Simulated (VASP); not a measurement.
# NbTe2 in VASP: single point with PBE+D3(BJ)

Aim: the single point of NbTe2 with PBE+D3(BJ).

Everything below comes from runs of VASP 6.6.1. Logs are shortened: lines on timing, memory, paths and dates and some standing lists are left out, and cuts for length are marked.

## (1) The cell of the first run

The cell holds a slab with vacuum, 3 atoms: a = 3.674 Å, b = 3.674 Å, c = 24.440 Å, α = 90.00°, β = 90.00°, γ = 120.00°.

## (2) Single point, PBE+D3(BJ)

File INCAR:

```
SYSTEM = NbTe2
  PREC = Accurate
  ENCUT = 400
  EDIFF = 1E-6
  ISMEAR = 0
  SIGMA = 0.1
  LREAL = .False.
  LASPH = .True.
  NELM = 120
  ALGO = Normal
  ISIF = 2
  LWAVE = .False.
  LCHARG = .False.
  LDIPOL = .True.
  IDIPOL = 3
  DIPOL = 0.5 0.5 0.526
  GGA = PE
  IVDW = 12
  NBANDS = 20
  GGA_COMPAT = .False.
  NELMDL = -8
```

File KPOINTS:

```
regular mesh
0
Gamma
  9 9 1
  0 0 0
```

File POSCAR:

```
NbTe2
1.0
    3.6744287316      0.0000000000      0.0000000000
   -1.8372143658      3.1821486259      0.0000000000
    0.0000000000      0.0000000000     24.4404067438
Nb Te
1 2
Direct
   -0.3333333333      0.3333333333      0.5263417453
    0.0000000000      1.0000000000      0.6031162615
    0.3333333333      0.6666666667      0.4495672291
```

Potentials or basis: VASP PAW PBE potentials, release 64 (Nb_sv, Te).

Started as:

```console
$ cat potpaw_PBE.64/Nb_sv/POTCAR potpaw_PBE.64/Te/POTCAR > POTCAR
$ mpirun -np 1 vasp_std > vasp.out
```

OUTCAR:

```text
SYSTEM = NbTe2
   PREC = Accurate
   ENCUT = 400
   EDIFF = 1E-6
   ISMEAR = 0
   LREAL = .False.
   LASPH = .True.
   NELM = 120
   ISIF = 2
   GGA = PE
   IVDW = 12
   NELMDL = -8
 IVDW          = 12

 ion  position               nearest neighbor table
   1  0.667  0.333  0.526-   3 2.83   2 2.83   3 2.83   2 2.83   2 2.83   3 2.83
   2  0.000  0.000  0.603-   1 2.83   1 2.83   1 2.83
   3  0.333  0.667  0.450-   1 2.83   1 2.83   1 2.83

  LATTYP: Found a hexagonal cell.
 ALAT       =     3.6744287316
 C/A-ratio  =     6.6514847692

  Lattice vectors:

 A1 = (   3.6744287316,   0.0000000000,   0.0000000000)
 A2 = (  -1.8372143658,   3.1821486259,   0.0000000000)
 A3 = (   0.0000000000,   0.0000000000,  24.4404067438)

Analysis of symmetry for initial positions (statically):
=====================================================================
 Subroutine PRICEL returns:
 Original cell was already a primitive cell.

 Routine SETGRP: Setting up the symmetry group for a
 hexagonal supercell.

 Subroutine GETGRP returns: Found 12 space group operations
 (whereof  6 operations were pure point group operations)
 out of a pool of 24 trial point group operations.

The static configuration has the point symmetry C_3v.
 The point group associated with its full space group is D_3d.

Analysis of symmetry for dynamics (positions and initial velocities):
=====================================================================
 Subroutine PRICEL returns:
 Original cell was already a primitive cell.

 Routine SETGRP: Setting up the symmetry group for a
 hexagonal supercell.

 Subroutine GETGRP returns: Found 12 space group operations
 (whereof  6 operations were pure point group operations)
 out of a pool of 24 trial point group operations.

The dynamic configuration has the point symmetry C_3v.
 The point group associated with its full space group is D_3d.

 Subroutine INISYM returns: Found 12 space group operations
 (whereof  6 operations are pure point group operations),
 and found     1 'primitive' translations

----------------------------------------------------------------------------------------

                                     Primitive cell

  volume of cell :     285.7714

  direct lattice vectors                    reciprocal lattice vectors
     3.674428732  0.000000000  0.000000000     0.272151149  0.157126539  0.000000000
    -1.837214366  3.182148626  0.000000000     0.000000000  0.314253078  0.000000000
     0.000000000  0.000000000 24.440406744     0.000000000  0.000000000  0.040915849
[... 79 lines left out ...]
   ISIF   =      2    stress and relaxation
   ISYM   =      2    0-nonsym 1-usesym 2-fastsym
   POTIM  = 0.5000    time-step for ionic-motion
   TEBEG  =    0.0;   TEEND  =   0.0 temperature during run
   PSTRESS=    0.0 pullay stress
   NELECT =      25.0000    total number of electrons
   NUPDOWN=      -1.0000    fix difference up-down
   EMIN   =  10.00;   EMAX   =-10.00  energy-range for DOS
   EFERMI =   0.00;   METHOD = LEGACY
   ISMEAR =     0;   SIGMA  =   0.10  broadening in eV -4-tet -1-fermi 0-gaus
   EFERMI_NEDOS =   21; number of points for ismear=-14 and -15
   IALGO  =     38    algorithm
   IMIX   =      4    mixing-type and parameters
     AMIX     =   0.40;   BMIX     =  1.00
     AMIX_MAG =   1.60;   BMIX_MAG =  1.00
  volume/ion in A,a.u.               =      95.26       642.83
  Fermi-wavevector in a.u.,A,eV,Ry     =   0.726745  1.373349  7.186026  0.528158
  Thomas-Fermi vector in A             =   1.817795
   LORBIT       =      0    0 simple, 1 ext, 2 COOP (PROOUT), +10 PAW based schemes
   GGA     = PE    functional components
   LHFCALC =     F    Hartree Fock is set to
   AEXX    =    0.0000 exact exchange contribution
   IVDW    =    12    specifies the selected vdW correction
   LEPSILON=     F    determine dielectric tensor
   LRPA    =     F    only Hartree local field effects (RPA)
 non-spin polarized calculation
 Gauss-broadening in eV      SIGMA  =   0.10
  energy-cutoff  :      400.00
  volume of cell :      285.77
 maximum number of plane-waves:      5262
 NGX is ok and might be reduce to    24
   NGX = 11   NGY = 11   NGZ = 79

 dipolmoment           0.000000      0.000000     -0.000001 electrons x Angstroem

 number of electron      25.0000004 magnetization

 dipolmoment           0.000000      0.000000      0.000003 electrons x Angstroem

 Free energy of the ion-electron system (eV)
  ---------------------------------------------------
  ext. energy  EPLUGINS =         0.00000000
  ---------------------------------------------------
  free energy    TOTEN  =       -17.73957467 eV

  energy without entropy =      -17.71630884  energy(sigma->0) =      -17.72794176

 E-fermi :  -1.1140     XC(G=0):  -3.3719

 val. band max:       -1.1523555357   @ k =   0.1111   0.1111   0.0000
 cond. band min:      -1.0967925151   @ k =   0.3333   0.1111   0.0000
 fundamental gap:      0.0555630205
 Fermi energy:        -1.1140108987

 k-point     1 :       0.0000    0.0000    0.0000
  band No.  band energies     occupation
      1     -56.4698      2.00000
      2     -32.5159      2.00000
      3     -32.5159      2.00000
      4     -32.4655      2.00000
      5     -13.4211      2.00000
      6     -12.6817      2.00000
[... 265 lines left out ...]
     19       5.3650      0.00000
     20       5.3650      0.00000

------------------------ aborting loop because EDIFF is reached ----------------------------------------

 vacuum level on the upper side and lower side of the slab       (xc-potential included)        -0.007        -0.007

 Edisp (eV)   -1.13843

 E8    (eV) :    -0.5617

  FORCE on cell =-STRESS in cart. coord.  units (eV):
  Direction    XX          YY          ZZ          XY          YZ          ZX
  --------------------------------------------------------------------------------------
  -------------------------------------------------------------------------------------
  Total      -1.84607    -1.84607    -1.43181     0.00000    -0.00000     0.00000
  in kB     -10.34999   -10.34999    -8.02742     0.00000    -0.00000     0.00000
  external pressure =       -9.58 kB  Pullay stress =        0.00 kB

 VOLUME and BASIS-vectors are now :
 -----------------------------------------------------------------------------
  energy-cutoff  :      400.00
  volume of cell :      285.77
      direct lattice vectors                 reciprocal lattice vectors
     3.674428732  0.000000000  0.000000000     0.272151149  0.157126539  0.000000000
    -1.837214366  3.182148626  0.000000000     0.000000000  0.314253078  0.000000000
     0.000000000  0.000000000 24.440406744     0.000000000  0.000000000  0.040915849

 POSITION                                       TOTAL-FORCE (eV/Angst)
 -----------------------------------------------------------------------------------
      1.83721      1.06072     12.86401        -0.000000      0.000000     -0.000000
      0.00000      0.00000     14.74041        -0.000000     -0.000000     -0.358693
     -0.00000      2.12143     10.98761         0.000000      0.000000      0.358693
 -----------------------------------------------------------------------------------
    total drift:                               -0.000000      0.000000      0.000061

  FREE ENERGIE OF THE ION-ELECTRON SYSTEM (eV)
  ---------------------------------------------------
  free  energy   TOTEN  =       -18.8780094965 eV

  energy  without entropy=      -18.8547436606  energy(sigma->0) =      -18.86637658

 vacuum level on the upper side and lower side of the slab         3.480         3.480
```

It took 49 s on 1 thread of Intel Xeon Platinum 8375C at 2.90GHz (Ice Lake), shared host; peak memory 0.29 GiB.

What came out:

| Property | Result |
| --- | --- |
| Free energy | -18.8780 eV |
| Largest force | 0.359 eV/Å |
| Band gap on the k mesh | zero (an odd number of electrons rules out a gap without spin polarisation) |
| Dispersion energy per atom | -0.379 eV |

Forces on the atoms (eV/Å):
```
Nb   0.000  0.000  0.000
Te   0.000  0.000 -0.359
Te   0.000  0.000  0.359
```

Caveat: spin-orbit coupling is left out, which moves the levels of the heavy elements; an odd number of electrons without spin polarisation forces a metal; a magnetic or distorted state may lie lower.

The gap in the log of VASP goes by the Fermi energy; the results here count the filled bands.